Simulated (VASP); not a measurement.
# Ge (P6_3/mmc) in VASP: notebook

Runs on Ge. Level: PBE. Tasks: single point.

Everything below comes from runs of VASP 6.6.1. Logs are shortened: lines on timing, memory, paths and dates and some standing lists are left out, and cuts for length are marked.

## 1. The cell of the first run

The structure is hexagonal, space group P6_3/mmc (No. 194). The conventional cell has a = 4.066 Å, b = 4.066 Å, c = 13.336 Å, α = 90.00°, β = 90.00°, γ = 120.00°. Ge (site symmetry 3m) has 4 Ge at 2.34 to 2.52 Å within 3.1 Å. Within 3.3 Å of Ge (site symmetry 3m) lie 4 Ge at 2.51 to 2.52 Å.

This isn't the form of Ge at room conditions, which is diamond.

## 2. Single point, PBE

INCAR

```
SYSTEM = Ge
PREC = Accurate ; ENCUT = 520
EDIFF = 1E-7 ; ISMEAR = 0
SIGMA = 0.15 ; LREAL = .False.
LASPH = .True. ; NELM = 100
ALGO = Normal ; ISIF = 2
LWAVE = .False. ; LCHARG = .True.
GGA = PE ; LELF = .True.
LVHAR = .True. ; NBANDS = 66
```

KPOINTS

```
Automatic mesh
0
Gamma
  15 15 4
  0 0 0
```

POSCAR

```
Ge
1.0
    4.0658732115      0.0000000000      0.0000000000
   -2.0329366058      3.5211494897      0.0000000000
    0.0000000000      0.0000000000     13.3363336065
Ge
8
Direct
    0.0000000000      0.0000000000      0.4123984970
    0.0000000000      0.0000000000      0.5876015030
    0.0000000000      0.0000000000      0.9123984970
    0.0000000000      0.0000000000      0.0876015030
    0.3333333333      0.6666666667      0.3442031336
    0.6666666667      0.3333333333      0.6557968664
    0.6666666667      0.3333333333      0.8442031336
    0.3333333333      0.6666666667      0.1557968664
```

Potentials or basis: VASP PAW PBE potentials, release 64 (Ge_d).

Started as:

```sh
> cat potpaw_PBE.64/Ge_d/POTCAR > POTCAR
> mpirun -np 1 vasp_std > vasp.out
```

OUTCAR:

```text
SYSTEM = Ge
   PREC = Accurate
   ENCUT = 520
   EDIFF = 1E-7
   ISMEAR = 0
   LREAL = .False.
   LASPH = .True.
   NELM = 100
   ISIF = 2
   GGA = PE

 ion  position               nearest neighbor table
   1  0.000  0.000  0.412-   2 2.34   5 2.52   5 2.52   5 2.52
   2  0.000  0.000  0.588-   1 2.34   6 2.52   6 2.52   6 2.52
   3  0.000  0.000  0.912-   4 2.34   7 2.52   7 2.52   7 2.52
   4  0.000  0.000  0.088-   3 2.34   8 2.52   8 2.52   8 2.52
   5  0.333  0.667  0.344-   8 2.51   1 2.52   1 2.52   1 2.52
   6  0.667  0.333  0.656-   7 2.51   2 2.52   2 2.52   2 2.52
   7  0.667  0.333  0.844-   6 2.51   3 2.52   3 2.52   3 2.52
   8  0.333  0.667  0.156-   5 2.51   4 2.52   4 2.52   4 2.52

  LATTYP: Found a hexagonal cell.
 ALAT       =     4.0658732115
 C/A-ratio  =     3.2800662767

  Lattice vectors:

 A1 = (   4.0658732115,   0.0000000000,   0.0000000000)
 A2 = (  -2.0329366058,   3.5211494897,   0.0000000000)
 A3 = (   0.0000000000,   0.0000000000,  13.3363336065)

Analysis of symmetry for initial positions (statically):
=====================================================================
 Subroutine PRICEL returns:
 Original cell was already a primitive cell.

 Routine SETGRP: Setting up the symmetry group for a
 hexagonal supercell.

 Subroutine GETGRP returns: Found 24 space group operations
 (whereof 12 operations were pure point group operations)
 out of a pool of 24 trial point group operations.

The static configuration has the point symmetry D_3d.
 The point group associated with its full space group is D_6h.

Analysis of symmetry for dynamics (positions and initial velocities):
=====================================================================
 Subroutine PRICEL returns:
 Original cell was already a primitive cell.

 Routine SETGRP: Setting up the symmetry group for a
 hexagonal supercell.

 Subroutine GETGRP returns: Found 24 space group operations
 (whereof 12 operations were pure point group operations)
 out of a pool of 24 trial point group operations.

The dynamic configuration has the point symmetry D_3d.
 The point group associated with its full space group is D_6h.

 Subroutine INISYM returns: Found 24 space group operations
 (whereof 12 operations are pure point group operations),
 and found     1 'primitive' translations

----------------------------------------------------------------------------------------

[... 103 lines left out ...]
   NELM   =    100;   NELMIN=  2; NELMDL= -5     # of ELM steps
   EDIFF  = 0.1E-06   stopping-criterion for ELM
   LREAL  =      F    real-space projection
   EDIFFG = 0.1E-05   stopping-criterion for IOM
   NSW    =      0    number of steps for IOM
   IBRION =     -1    ionic relax: 0-MD 1-quasi-New 2-CG
   NFREE  =      0    steps in history (QN), initial steepest desc. (CG)
   ISIF   =      2    stress and relaxation
   ISYM   =      2    0-nonsym 1-usesym 2-fastsym
   POTIM  = 0.5000    time-step for ionic-motion
   TEBEG  =    0.0;   TEEND  =   0.0 temperature during run
   PSTRESS=    0.0 pullay stress
   NELECT =     112.0000    total number of electrons
   NUPDOWN=      -1.0000    fix difference up-down
   EMIN   =  10.00;   EMAX   =-10.00  energy-range for DOS
   EFERMI =   0.00;   METHOD = LEGACY
   ISMEAR =     0;   SIGMA  =   0.15  broadening in eV -4-tet -1-fermi 0-gaus
   EFERMI_NEDOS =   21; number of points for ismear=-14 and -15
   IALGO  =     38    algorithm
   IMIX   =      4    mixing-type and parameters
     AMIX     =   0.40;   BMIX     =  1.00
     AMIX_MAG =   1.60;   BMIX_MAG =  1.00
  volume/ion in A,a.u.               =      23.87       161.06
  Fermi-wavevector in a.u.,A,eV,Ry     =   1.370427  2.589732 25.552698  1.878070
  Thomas-Fermi vector in A             =   2.496214
   LORBIT       =      0    0 simple, 1 ext, 2 COOP (PROOUT), +10 PAW based schemes
   GGA     = PE    functional components
   LHFCALC =     F    Hartree Fock is set to
   AEXX    =    0.0000 exact exchange contribution
   IVDW    =     0    specifies the selected vdW correction
   LEPSILON=     F    determine dielectric tensor
   LRPA    =     F    only Hartree local field effects (RPA)
 non-spin polarized calculation
 Gauss-broadening in eV      SIGMA  =   0.15
  energy-cutoff  :      520.00
  volume of cell :      190.93
 maximum number of plane-waves:      5188
   NGX = 15   NGY = 15   NGZ = 49

 number of electron     111.9999943 magnetization

 Free energy of the ion-electron system (eV)
  ---------------------------------------------------
  ext. energy  EPLUGINS =         0.00000000
  ---------------------------------------------------
  free energy    TOTEN  =       -35.86223859 eV

  energy without entropy =      -35.85809868  energy(sigma->0) =      -35.86016863

 E-fermi :   4.6204     XC(G=0):  -9.6769

 val. band max:        4.5523089606   @ k =   0.0667   0.0000   0.2500
 cond. band min:       4.6336581633   @ k =   0.0000   0.0000   0.2500
 fundamental gap:      0.0813492027
 Fermi energy:         4.6204037445

 k-point     1 :       0.0000    0.0000    0.0000
  band No.  band energies     occupation
      1     -20.3558      2.00000
      2     -20.3549      2.00000
      3     -20.3055      2.00000
      4     -20.3055      2.00000
      5     -20.2975      2.00000
      6     -20.2975      2.00000
[... 1645 lines left out ...]
     65       8.7997      0.00000
     66       9.9915      0.00000

 [... further k-points ...]
[... 5 lines left out ...]
  --------------------------------------------------------------------------------------
  -------------------------------------------------------------------------------------
  Total       -1.2781943     -1.2781943      3.8022689      0.0000000     -0.0000000     -0.0000000
  in kB      -10.7258749    -10.7258749     31.9064633      0.0000000     -0.0000000     -0.0000000
  external PRESSURE =       3.4849045 kB  Pullay stress =       0.0000000 kB

 VOLUME and BASIS-vectors are now :
 -----------------------------------------------------------------------------
  energy-cutoff  :      520.00
  volume of cell :      190.93
      direct lattice vectors                 reciprocal lattice vectors
     4.065873211  0.000000000  0.000000000     0.245949627  0.141999083  0.000000000
    -2.032936606  3.521149490  0.000000000     0.000000000  0.283998167  0.000000000
     0.000000000  0.000000000 13.336333607     0.000000000  0.000000000  0.074983127

 POSITION                                       TOTAL-FORCE (eV/Angst)
 -----------------------------------------------------------------------------------
      0.00000      0.00000      5.49988         0.000000      0.000000     -1.579292
      0.00000      0.00000      7.83645         0.000000     -0.000000      1.579292
      0.00000      0.00000     12.16805         0.000000     -0.000000     -1.579292
      0.00000      0.00000      1.16828        -0.000000      0.000000      1.579292
     -0.00000      2.34743      4.59041        -0.000000     -0.000000      0.282067
      2.03294      1.17372      8.74593        -0.000000      0.000000     -0.282067
      2.03294      1.17372     11.25857         0.000000     -0.000000      0.282067
     -0.00000      2.34743      2.07776         0.000000      0.000000     -0.282067
 -----------------------------------------------------------------------------------
    total drift:                               -0.000000      0.000000      0.000000

  FREE ENERGIE OF THE ION-ELECTRON SYSTEM (eV)
  ---------------------------------------------------
  free  energy   TOTEN  =       -35.8622385913 eV

  energy  without entropy=      -35.8580986767  energy(sigma->0) =      -35.86016863
```

It took 20 min on 1 thread of Intel Xeon Platinum 8259CL at 2.50GHz (Skylake/Cascade Lake), shared host; peak memory 0.74 GiB.

What came out:

| Quantity | Value |
| --- | --- |
| Free energy | -35.8622 eV |
| Pressure | 0.3 GPa |
| Largest force | 1.579 eV/Å |
| Band gap on the k mesh | zero (bands 56 and 57 overlap by 0.19 eV) |

Forces on the atoms (eV/Å):
```
Ge   0.000  0.000 -1.579
Ge   0.000  0.000  1.579
Ge   0.000  0.000 -1.579
Ge   0.000  0.000  1.579
Ge   0.000  0.000  0.282
Ge   0.000  0.000 -0.282
Ge   0.000  0.000  0.282
Ge   0.000  0.000 -0.282
```

Levels at points of the mesh, in eV from the Fermi level:
| k point | band 52 | band 53 | band 54 | band 55 | band 56 | band 57 | band 58 | band 59 | band 60 | band 61 |
| --- | --- | --- | --- | --- | --- | --- | --- | --- | --- | --- |
| (0.00, 0.00, 0.00) | -0.79 | -0.79 | -0.56 | -0.53 | 0.03 | 0.13 | 0.13 | 0.51 | 0.73 | 2.17 |
| (0.00, 0.00, 0.50) | -1.30 | -0.25 | -0.25 | -0.25 | -0.25 | 0.17 | 0.17 | 0.90 | 0.90 | 2.63 |

Caveat: semilocal functionals underestimate gaps, and a narrow one can read as zero; forces of over 1 eV/Å act on the atoms, so gaps and moduli don't describe the material at rest.

## 3. Single point, PBE

INCAR

```
SYSTEM = Ge
PREC = Accurate ; ENCUT = 520
EDIFF = 1E-6 ; ISMEAR = 0
SIGMA = 0.15 ; LREAL = .False.
LASPH = .True. ; NELM = 60
ALGO = Normal ; ISIF = 2
LWAVE = .False. ; LCHARG = .False.
GGA = PE ; NBANDS = 66
```

KPOINTS is that of step 2.

POSCAR

```
Ge
1.0
    4.0658732115      0.0000000000      0.0000000000
   -2.0329366058      3.5211494897      0.0000000000
    0.0000000000      0.0000000000     13.3363336065
Ge
8
Direct
    0.0000000000      0.0000000000      0.4039628952
    0.0000000000      0.0000000000      0.5960371048
    0.0000000000      0.0000000000      0.9039628952
    0.0000000000      0.0000000000      0.0960371048
    0.3333333333      0.6666666667      0.3442031336
    0.6666666667      0.3333333333      0.6557968664
    0.6666666667      0.3333333333      0.8442031336
    0.3333333333      0.6666666667      0.1557968664
```

Potentials or basis: VASP PAW PBE potentials, release 64 (Ge_d).

Started as:

```sh
> cat potpaw_PBE.64/Ge_d/POTCAR > POTCAR
> mpirun -np 1 vasp_std > vasp.out
```

It took 7.1 min on 1 thread of Intel Xeon 6975P-C (Granite Rapids), shared host; peak memory 0.74 GiB.

It converged, with:

```yaml
Free_energy: -36.0366 eV
Pressure: 0.0 GPa
Largest_force: 0.579 eV/Å
Band_gap_on_the_k_mesh: zero (bands 56 and 57 overlap by 0.14 eV)
```

Forces in eV/Å, atoms in the order of the input:
```
Ge   0.000  0.000  0.579
Ge   0.000  0.000 -0.579
Ge   0.000  0.000  0.579
Ge   0.000  0.000 -0.579
Ge   0.000  0.000 -0.126
Ge   0.000  0.000  0.126
Ge   0.000  0.000 -0.126
Ge   0.000  0.000  0.126
```

Stress tensor (GPa, compression positive):
```
 0.44  0.00  0.00
 0.00  0.44  0.00
 0.00  0.00 -0.90
```

Levels at points of the mesh, in eV from the Fermi level:
```csv
k point,band 54,band 55,band 56,band 57,band 58,band 59
"(0.00, 0.00, 0.00)",-0.43,-0.27,-0.06,-0.06,0.14,0.23
"(0.00, 0.00, 0.50)",-0.36,-0.36,-0.36,-0.07,-0.07,0.89
```

Caveat: semilocal functionals underestimate gaps, and a narrow one can read as zero.

## 4. Single point, PBE

INCAR

```
SYSTEM = Ge
PREC = Accurate
ENCUT = 520
EDIFF = 1E-6
ISMEAR = 0
SIGMA = 0.15
LREAL = .False.
LASPH = .True.
NELM = 60
ALGO = Fast
ISIF = 2
LWAVE = .False.
LCHARG = .True.
GGA = PE
LELF = .True.
LVHAR = .True.
NBANDS = 66
```

KPOINTS

```
regular mesh
0
Gamma
  15 15 4
  0 0 0
```

POSCAR

```
Ge
1.0
    4.1215611567      0.0000000000      0.0000000000
   -2.0607805784      3.5693766649      0.0000000000
    0.0000000000      0.0000000000     12.9783839263
Ge
8
Direct
    0.0000000000      0.0000000000      0.4152103643
    0.0000000000      0.0000000000      0.5847896357
    0.0000000000      0.0000000000      0.9152103643
    0.0000000000      0.0000000000      0.0847896357
    0.3333333333      0.6666666667      0.3442031336
    0.6666666667      0.3333333333      0.6557968664
    0.6666666667      0.3333333333      0.8442031336
    0.3333333333      0.6666666667      0.1557968664
```

Started as:

```sh
> cat potpaw_PBE.64/Ge_d/POTCAR > POTCAR
> mpirun -np 1 vasp_std > vasp.out
```

Run time: 25 min. Hardware: 1 thread of Oxide Virtual Turin-like, shared host; peak memory 0.72 GiB.

Results (log left out):

```
Free energy            : -35.1830 eV
Pressure               : 1.8 GPa
Largest force          : 3.566 eV/Å
Band gap on the k mesh : zero (bands 56 and 57 overlap by 0.30 eV)
```

Forces in eV/Å, atoms in the order of the input:
```
Ge   0.000  0.000 -3.566
Ge   0.000  0.000  3.566
Ge   0.000  0.000 -3.566
Ge   0.000  0.000  3.566
Ge   0.000  0.000  0.777
Ge   0.000  0.000 -0.777
Ge   0.000  0.000  0.777
Ge   0.000  0.000 -0.777
```

Stress tensor (GPa, compression positive):
```
-3.34  0.00  0.00
 0.00 -3.34  0.00
 0.00  0.00 12.00
```

Levels at points of the mesh, in eV from the Fermi level:
| k point | band 54 | band 55 | band 56 | band 57 | band 58 | band 59 |
| --- | --- | --- | --- | --- | --- | --- |
| (0.00, 0.00, 0.00) | -0.74 | -0.54 | -0.17 | 0.19 | 0.19 | 0.35 |
| (0.00, 0.00, 0.50) | -0.30 | -0.30 | -0.30 | -0.04 | -0.04 | 0.79 |

Caveat: the stress differs along the axes, from -3 to 12 GPa; semilocal functionals underestimate gaps, and a narrow one can read as zero; forces of over 1 eV/Å act on the atoms, so gaps and moduli don't describe the material at rest.

## 5. The runs side by side

```csv
cell,gap on the mesh (eV),pressure (GPa),largest force (eV/Å)
"a = 4.066, b = 4.066, c = 13.336 Å, angles 90.0, 90.0, 120.0°, 8 atoms, atomic positions A",none,0.3,1.58
"a = 4.066, b = 4.066, c = 13.336 Å, angles 90.0, 90.0, 120.0°, 8 atoms, atomic positions B",none,0.0,0.58
"a = 4.122, b = 4.122, c = 12.978 Å, angles 90.0, 90.0, 120.0°, 8 atoms, atomic positions C",none,1.8,3.57
```

Alike in all rows: task single point; level PBE; potentials or basis VASP PAW PBE potentials, release 64 (Ge_d); no spin polarisation; k mesh 15 × 15 × 4; cutoff (eV) 520; smearing gaussian 0.15 eV.

Caveats: semilocal functionals underestimate gaps, and a narrow one can read as zero; forces of over 1 eV/Å act on the atoms, so gaps and moduli don't describe the material at rest (at least some runs); the stress differs along the axes, from -3 to 12 GPa (at least some runs).

Absolute energies hang on the potentials; compare differences alone.

The gap in the log of VASP goes by the Fermi energy; the results here count the filled bands.